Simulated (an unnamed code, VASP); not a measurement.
Given: the input of a run of the unnamed code on MnS.

input.yaml

```yaml
crystal:
  lattice:
    - [0.0, 2.6045, 2.6045]
    - [2.6045, 0.0, 2.6045]
    - [2.6045, 2.6045, 0.0]
  atoms:
    - { symbol: Mn, position: [0.0, 0.0, 0.0], spin: 4.0 }
    - { symbol: S, position: [0.5, 0.5, 0.5] }
kpoints:
  mp_grid: { grid: [9, 9, 9] }
scf:
  occupations: { method: fermi_dirac, width: 0.05 }
hamiltonian:
  xc: pbesol
  pseudopotentials: { kind: all_electron, lapw: { basis_error: 0.001 } }
magnetization:
  spin_polarized: true
output:
  forces: true
  stress: true
relax:
  f_tol: 0.02
  max_steps: 60
  cell: {}
```

Potentials or basis: all-electron LAPW, scalar-relativistic.

Run with:

```console
$ dft run input.yaml --threads 2 --pin off --max-ram 6144MiB --backend cpu --events-out ev --progress --plain --runs-dir out
```

Translate it to VASP 6.6.1. Potentials there: VASP PAW PBE potentials, release 64 (Mn_pv, S).

As run (the cutoff follows the program's own potentials):

Contents of INCAR:

```
SYSTEM = MnS
ALGO     = Normal         ! electronic algorithm
EDIFF    = 1E-6           ! SCF threshold, eV
EDIFFG   = -0.02          ! ionic threshold
ENCUT    = 600            ! plane-wave cutoff, eV
GGA      = PS             ! functional
IBRION   = 2              ! ionic algorithm
ISIF     = 3              ! what is computed and relaxed
ISMEAR   = -1             ! smearing method
ISPIN    = 2              ! spin polarisation
LASPH    = .TRUE.         ! aspherical terms in the spheres
LCHARG   = .FALSE.        ! write CHGCAR
LMAXMIX  = 4              ! l up to which the mixer works
LORBIT   = 11             ! projections on sites
LREAL    = .FALSE.        ! projectors in reciprocal space
LWAVE    = .FALSE.        ! write WAVECAR
MAGMOM   = 4 0            ! initial moments
NELM     = 150            ! most SCF steps
NSW      = 80             ! ionic steps
PREC     = Accurate       ! precision mode
SIGMA    = 0.05           ! smearing width, eV
```

File KPOINTS:

```
k-points
0
G
  9 9 9
  0 0 0
```

File POSCAR:

```
MnS
1.0
    0.0000000000      2.6045000000      2.6045000000
    2.6045000000      0.0000000000      2.6045000000
    2.6045000000      2.6045000000      0.0000000000
Mn S
1 1
Direct
    0.0000000000      0.0000000000      0.0000000000
    0.5000000000      0.5000000000      0.5000000000
```

Potentials or basis: VASP PAW PBE potentials, release 64 (Mn_pv, S).

The run is started by

```sh
$ cat potpaw_PBE.64/Mn_pv/POTCAR potpaw_PBE.64/S/POTCAR > POTCAR
$ mpirun -np 1 vasp_std > vasp.out
```

Both were run:

|  | VASP | unnamed code | unnamed code less VASP |
| --- | --- | --- | --- |
| net moment per atom (μB) | 2.00 | 1.99 | -0.007 |
| size of the moment on the site where the two differ most (μB) | 3.71 | 3.78 | +0.068 |
| relaxed volume (Å³/atom) | 14.92 | 14.85 | -0.065 |
| relaxed length of the cell vector where the two differ most in proportion (Å) | 3.481 | 3.476 | -0.0051 |

VASP's potentials were made for PBE, not for PBEsol. Site moments also hang on the region over which each program counts them. The unnamed code ran all-electron here, and VASP with PAW potentials.

Noted on VASP's run: the volume moved by over 15 %. Noted on the unnamed code's run: the volume moved by over 15 %.

Run times:

|  | unnamed code | VASP |
| --- | --- | --- |
| wall time | 38 s | not given |
| run on | 2 threads | 1 core |
| processor | Arm Neoverse V1 | AMD EPYC 9755 |
| launch command | `dft run input.yaml --threads 2 --pin off --max-ram 6144MiB --backend cpu --events-out ev --progress --plain --runs-dir out` | `mpirun -np 1 vasp_std > vasp.out` |

Each time is that of a single run on a host shared with other jobs, which can slow it. The unnamed code's time covers its whole relaxation, of 6 steps. The unnamed code was a development build.
